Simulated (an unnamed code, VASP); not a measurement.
**One calculation of Be3H4Br2, two programs**

The input INCAR:

```
SYSTEM = Be3H4Br2
  PREC = Accurate
  ENCUT = 600
  EDIFF = 1E-7
  ISMEAR = 0
  SIGMA = 0.1
  LREAL = .False.
  LASPH = .True.
  NELM = 120
  ALGO = Normal
  ISIF = 3
  LWAVE = .False.
  LCHARG = .False.
  GGA = PE
  IBRION = 2
  NSW = 90
  EDIFFG = -0.04
  GGA_COMPAT = .False.
  NELMIN = 4
```

Contents of KPOINTS:

```
regular mesh
0
Gamma
  6 6 2
  0 0 0
```

File POSCAR:

```
Be3H4Br2
1.0
    3.1610573400      0.0000000000      0.0000000000
   -1.5805286700      2.7375559600      0.0000000000
    0.0000000000      0.0000000000      7.7429775300
Be H Br
3 4 2
Direct
    0.6666666700      0.3333333300      0.8333333300
    0.0000000000      0.0000000000      0.5000000000
    0.3333333300      0.6666666700      0.1666666700
    0.3333333300      0.6666666700      0.4166666700
    0.6666666700      0.3333333300      0.0833333300
    0.6666666700      0.3333333300      0.5833333300
    0.3333333300      0.6666666700      0.9166666700
    0.0000000000      0.0000000000      0.7500000000
    0.0000000000      0.0000000000      0.2500000000
```

Input for the unnamed code:

```yaml
crystal:
  lattice:
    - [3.16105734, 0.0, 0.0]
    - [-1.58052867, 2.73755596, 0.0]
    - [0.0, 0.0, 7.74297753]
  atoms:
    - { symbol: Be, position: [0.66666667, 0.33333333, 0.83333333] }
    - { symbol: Be, position: [0.0, 0.0, 0.5] }
    - { symbol: Be, position: [0.33333333, 0.66666667, 0.16666667] }
    - { symbol: H, position: [0.33333333, 0.66666667, 0.41666667] }
    - { symbol: H, position: [0.66666667, 0.33333333, 0.08333333] }
    - { symbol: H, position: [0.66666667, 0.33333333, 0.58333333] }
    - { symbol: H, position: [0.33333333, 0.66666667, 0.91666667] }
    - { symbol: Br, position: [0.0, 0.0, 0.75] }
    - { symbol: Br, position: [0.0, 0.0, 0.25] }
basis:
  ecutwfc: 420
kpoints:
  mp_grid: { grid: [6, 6, 2] }
hamiltonian:
  xc: pbe
scf:
  occupations: { method: gaussian, width: 0.1 }
  lower_state_search: "off"
output:
  forces: true
  stress: true
  eigenvalues: true
relax:
  adjacent_minimum: "off"
  f_tol: 0.04
  max_steps: 70
  cell: { stress_tol: 0.4 }
```

Alike in both runs: task relaxation of cell and atoms; functional PBE; k mesh 6 × 6 × 2; occupations gaussian, width 0.1 eV; no spin polarisation.

|  | VASP | unnamed code |
| --- | --- | --- |
| version | VASP 6.6.1 | unnamed code |
| potentials or method | VASP PAW PBE potentials, release 64 (Be, H, Br), cutoff 600 eV | scalar-relativistic, plane waves, PAW |
| valence electrons in the cell | 24 | 24 |

|  | VASP | unnamed code | unnamed code less VASP |
| --- | --- | --- | --- |
| gap on the k mesh at the Fermi level, each at its own relaxed structure (eV) | none | none | - |
| relaxed volume (Å³/atom) | 12.56 | 10.47 | -2.092 |
| relaxed cell length with the largest relative difference (Å) | 12.073 | 9.701 | -2.3721 |

A gap of «none» marks a metal or a gap that the smearing closes. One of these differences is far larger than is usual between the two programs; its cause wasn't traced.

The k mesh is coarse, so the values compare programs but aren't converged. Noted on VASP's run: the volume moved by over 15 %.

Time and hardware:

|  | unnamed code | VASP |
| --- | --- | --- |
| wall time | 24 s | not given |
| run on | 1 thread | 1 core |
| processor | Arm Neoverse V1 | Intel Xeon 6975P-C (Granite Rapids) |
| launch command | `dft run input.yaml --threads 1 --pin off --max-ram 2048MiB --backend cpu --events-out ev --progress --plain --runs-dir out` | `mpirun -np 1 vasp_std > vasp.out` |

Each time is that of a single run on a shared host, so it is rough. The unnamed code's time covers its whole relaxation, of 13 steps. The unnamed code was a development build. These times show the scale of the cost.
